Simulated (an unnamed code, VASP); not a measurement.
**One calculation of Zn, two programs**

The input INCAR:

```
SYSTEM = Zn
PREC = Accurate
ENCUT = 520
EDIFF = 1E-6
ISMEAR = 0
SIGMA = 0.15
LREAL = .False.
LASPH = .True.
NELM = 80
ALGO = Fast
ISIF = 2
LWAVE = .False.
LCHARG = .False.
GGA = PE
NBANDS = 19
```

KPOINTS

```
regular mesh
0
Gamma
  24 24 10
  0 0 0
```

Contents of POSCAR:

```
Zn
1.0
    2.5848541116      0.0000000000      0.0000000000
   -1.2924270558      2.2385493257      0.0000000000
    0.0000000000      0.0000000000      4.8724995000
Zn
2
Direct
    0.3333333333      0.6666666667      0.2500000000
    0.6666666667      0.3333333333      0.7500000000
```

Input for the unnamed code:

```yaml
crystal:
  lattice:
    - [2.5848541116, 0.0, 0.0]
    - [-1.2924270558, 2.2385493257, 0.0]
    - [0.0, 0.0, 4.8724995]
  atoms:
    - { symbol: Zn, position: [0.3333333333, 0.6666666667, 0.25] }
    - { symbol: Zn, position: [0.6666666667, 0.3333333333, 0.75] }
basis:
  ecutwfc: 420
kpoints:
  mp_grid: { grid: [24, 24, 10] }
hamiltonian:
  xc: pbe
scf:
  occupations: { method: gaussian, width: 0.15 }
output:
  forces: true
  stress: true
  eigenvalues: true
```

Change from the starting cell: strain -0.030 along x and y, -0.015 along z, atoms carried along.

Alike in both runs: task single point; functional PBE; k mesh 24 × 24 × 10; occupations gaussian, width 0.15 eV; no spin polarisation.

|  | VASP | unnamed code |
| --- | --- | --- |
| version | VASP 6.6.1 | unnamed code |
| potentials or method | VASP PAW PBE potentials, release 64 (Zn) | scalar-relativistic, plane waves, PAW |
| plane-wave cutoff (eV) | 520 | 420 |
| valence electrons in the cell | 24 | 24 |

```csv
,VASP,unnamed code,unnamed code less VASP
gap on the k mesh at the Fermi level (eV),none,none,-
pressure (GPa),8.0,6.9,-1.10
"traceless stress, the component that is largest in VASP (GPa)",-1.51,-1.31,+0.193
```

A gap of «none» marks a metal or a gap that the smearing closes. With one functional, cell and mesh, what is left measures potentials, basis and numerics.

How long it took:

- unnamed code: 7.8 s of wall time on 1 thread of an Arm Neoverse V1, started by `dft run input.yaml --threads 1 --pin off --max-ram 2560MiB --backend cpu --events-out ev --progress --plain --runs-dir out`.

Each time is that of a single run on a host shared with other jobs, which can slow it. A run may also have computed things that aren't shown. The unnamed code was a development build.
